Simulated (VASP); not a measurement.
Here is a VASP 6.6.1 calculation.

INCAR

```
SYSTEM = Hf2C5
PREC     = Accurate       ! precision mode
ENCUT    = 520            ! plane-wave cutoff, eV
EDIFF    = 1E-6           ! SCF threshold, eV
ISMEAR   = 0              ! smearing method
SIGMA    = 0.1            ! smearing width, eV
LREAL    = .False.        ! projectors in reciprocal space
LASPH    = .True.         ! aspherical terms in the spheres
NELM     = 60             ! most SCF steps
ALGO     = Normal         ! electronic algorithm
ISIF     = 2              ! what is computed and relaxed
LWAVE    = .False.        ! write WAVECAR
LCHARG   = .False.        ! write CHGCAR
GGA      = PE             ! functional
NBANDS   = 53             ! bands
```

The input KPOINTS:

```
Automatic mesh
0
Gamma
  8 6 4
  0 0 0
```

POSCAR

```
Hf2C5
1.0
    4.1855352404      0.0000000000      0.0000000000
    0.0000000000      4.9730785038      0.0000000000
    0.0000000000      0.0000000000      7.2606739145
Hf C
4 10
Direct
    0.0000000000      0.0000000000      0.6961381430
    0.0000000000      0.0000000000      0.3038618570
    0.5000000000      0.5000000000      0.6835622427
    0.5000000000      0.5000000000      0.3164377573
    0.5000000000      0.0000000000      0.5000000000
    0.6697453064      0.5000000000      0.0000000000
    0.8317043047      0.7510133356      0.0000000000
    0.6672915766      0.0000000000      0.0000000000
    0.8317043047      0.2489866644      0.0000000000
    0.3327084234      0.0000000000      0.0000000000
    0.1682956953      0.7510133356      0.0000000000
    0.3302546936      0.5000000000      0.0000000000
    0.1682956953      0.2489866644      0.0000000000
    0.0000000000      0.5000000000      0.5000000000
```

Potentials or basis: VASP PAW PBE potentials, release 64 (Hf_pv, C).

Launch:

```sh
$ cat potpaw_PBE.64/Hf_pv/POTCAR potpaw_PBE.64/C/POTCAR > POTCAR
$ mpirun -np 1 vasp_std > vasp.out
```

Task: What does it give for the largest force?

Result: 0.026 eV/Å.

Task: Predict the pressure.

Result: -0.5 GPa.

Task: What does it give for the band gap on the k mesh?

Result: Zero (bands 40 and 41 overlap by 1.14 eV).

Stress tensor (GPa, compression positive):
```
-0.23  0.00  0.00
 0.00 -0.15  0.00
 0.00  0.00 -1.20
```

Caveat: spin-orbit coupling is left out, which moves the levels of the heavy elements.

Time and hardware: the PBE single point behind this (14 atoms in its input) took 9.4 min of wall time on one MPI rank of Intel Xeon Platinum 8259CL (Skylake/Cascade Lake). The host was shared, so the time is rough.
